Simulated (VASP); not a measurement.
Crystal: ZrIn2Te2.

```
CELL_PARAMETERS angstrom
5.29563 0.00000 0.00000
0.00000 5.29563 0.00000
0.00000 0.00000 5.24264
ATOMIC_POSITIONS crystal
Zr 0.50000 0.50000 0.00000
In 0.00000 0.50000 0.50000
In 0.50000 0.00000 0.50000
Te 0.50000 0.50000 0.50000
Te 0.00000 0.00000 0.50000
```

The cell was generated, and may not be a known phase.

| Property | Result |
| --- | --- |
| Program | VASP 6.6.1 |
| Task | relaxation of cell and atoms |
| Functional | PBE |
| Potentials or basis | VASP PAW PBE potentials, release 64 (Zr_sv, In_d, Te) |
| Cutoff | 500 eV |
| k mesh | 3 × 3 × 3 |
| Occupations | gaussian, width 0.2 eV |
| Spin | no spin polarisation |

At the start: pressure 20.2 GPa; volume 29.40 Å³/atom.

**Question.** How do energy, volume and symmetry change on relaxing?

**Answer.** Over 4 steps the energy falls by 568.4 meV/atom and the volume is 40.52 Å³/atom (+37.8 %); space group P4/mmm (No. 123, to 0.1 Å) before and after.

Step by step:
| step | energy change (eV) | largest force (eV/Å) | pressure (GPa) | volume (Å³) |
| --- | --- | --- | --- | --- |
| 1 | 0.0000 | 0.0000 | 20.21 | 147.02 |
| 2 | -2.4995 | 0.0000 | -2.16 | 238.59 |
| 3 | -2.8383 | 0.0000 | 0.39 | 197.09 |
| 4 | -2.8419 | 0.0000 | -0.20 | 202.59 |

Final structure:
```yaml
crystal:
  lattice:
    - [6.12378, 0.00000, 0.00000]
    - [0.00000, 6.12378, 0.00000]
    - [0.00000, 0.00000, 5.40236]
  atoms:
    - { symbol: Zr, position: [0.50000, 0.50000, 0.00000] }
    - { symbol: In, position: [0.00000, 0.50000, 0.50000] }
    - { symbol: In, position: [0.50000, 0.00000, 0.50000] }
    - { symbol: Te, position: [0.50000, 0.50000, 0.50000] }
    - { symbol: Te, position: [0.00000, 0.00000, 0.50000] }
```

Caveat: the k points lie up to 0.39 Å⁻¹ apart in the final cell; the volume moved by over 15 % at a fixed basis, so the end points are rough.

Cost: the PBE cell relaxation behind this (5 atoms in its input) took 3.2 min of wall time on one MPI rank of Intel Xeon 8481C. The command was `mpirun -np 1 vasp_std > vasp.out`. The host was shared, so the time is rough.
